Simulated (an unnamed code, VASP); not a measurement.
**KZrF4: VASP beside the unnamed code**

The input INCAR:

```
SYSTEM = KZrF4
PREC = Accurate ; ENCUT = 600
EDIFF = 1E-6 ; ISMEAR = 0
SIGMA = 0.1 ; LREAL = .FALSE.
LASPH = .TRUE. ; NELM = 80
ALGO = Fast ; ISIF = 3
LWAVE = .FALSE. ; LCHARG = .FALSE.
GGA = PE ; IBRION = 2
NSW = 90 ; EDIFFG = -0.04
```

The input KPOINTS:

```
Automatic mesh
0
G
  4 4 4
  0 0 0
```

POSCAR

```
KZrF4
1.0
    4.0960857700     -4.0960857700      0.0000000000
    4.0960857700      4.0960857700      0.0000000000
    0.0000000000      0.0000000000      3.7652810300
K Zr F
1 1 4
Direct
    0.5000000000      0.5000000000      0.5000000000
    0.0000000000      0.0000000000      0.0000000000
    0.6950000000      0.3050000000      0.0000000000
    0.3050000000      0.6950000000      0.0000000000
    0.8050000000      0.8050000000      0.5000000000
    0.1950000000      0.1950000000      0.5000000000
```

Input for the unnamed code:

```yaml
crystal:
  lattice:
    - [4.09608577, -4.09608577, 0.0]
    - [4.09608577, 4.09608577, 0.0]
    - [0.0, 0.0, 3.76528103]
  atoms:
    - { symbol: K, position: [0.5, 0.5, 0.5] }
    - { symbol: Zr, position: [0.0, 0.0, 0.0] }
    - { symbol: F, position: [0.695, 0.305, 0.0] }
    - { symbol: F, position: [0.305, 0.695, 0.0] }
    - { symbol: F, position: [0.805, 0.805, 0.5] }
    - { symbol: F, position: [0.195, 0.195, 0.5] }
basis:
  ecutwfc: 420
kpoints:
  mp_grid: { grid: [4, 4, 4] }
hamiltonian:
  xc: pbe
scf:
  occupations: { method: gaussian, width: 0.1 }
  lower_state_search: "off"
output:
  forces: true
  stress: true
  eigenvalues: true
relax:
  adjacent_minimum: "off"
  f_tol: 0.04
  max_steps: 70
  cell: { stress_tol: 0.4 }
```

Alike in both runs: task relaxation of cell and atoms; functional PBE; k mesh 4 × 4 × 4; occupations gaussian, width 0.1 eV; no spin polarisation.

|  | VASP | unnamed code |
| --- | --- | --- |
| version | VASP 6.6.1 | unnamed code |
| potentials or method | VASP PAW PBE potentials, release 64 (K_sv, Zr_sv, F) | scalar-relativistic, plane waves, PAW |
| plane-wave cutoff (eV) | 600 | 420 |
| valence electrons in the cell | 49 | 49 |

|  | VASP | unnamed code | unnamed code less VASP |
| --- | --- | --- | --- |
| gap on the k mesh at the Fermi level, each at its own relaxed structure (eV) | none | none | - |
| relaxed volume (Å³/atom) | 19.02 | 19.39 | +0.374 |
| relaxed length of the cell vector where the two differ most in proportion (Å) | 5.574 | 5.627 | +0.0523 |

A gap of «none» marks a metal or a gap that the smearing closes.

The k mesh is coarse, so the values compare programs but aren't converged.

Run times:

|  | VASP | unnamed code |
| --- | --- | --- |
| wall time | not given | 106 s |
| run on | 1 core | 1 thread |
| processor | virtual AMD Turin | Intel Xeon at 2.5 GHz (Skylake/Cascade Lake) |
| launch command | `mpirun -np 1 vasp_std > vasp.out` | `dft run input.yaml --threads 1 --pin off --max-ram 2560MiB --backend cpu --events-out ev --progress --plain --runs-dir out` |

Each run was timed once on a host shared with other jobs, which can slow it. The unnamed code's time covers its whole relaxation, of 8 steps. The unnamed code was a development build.
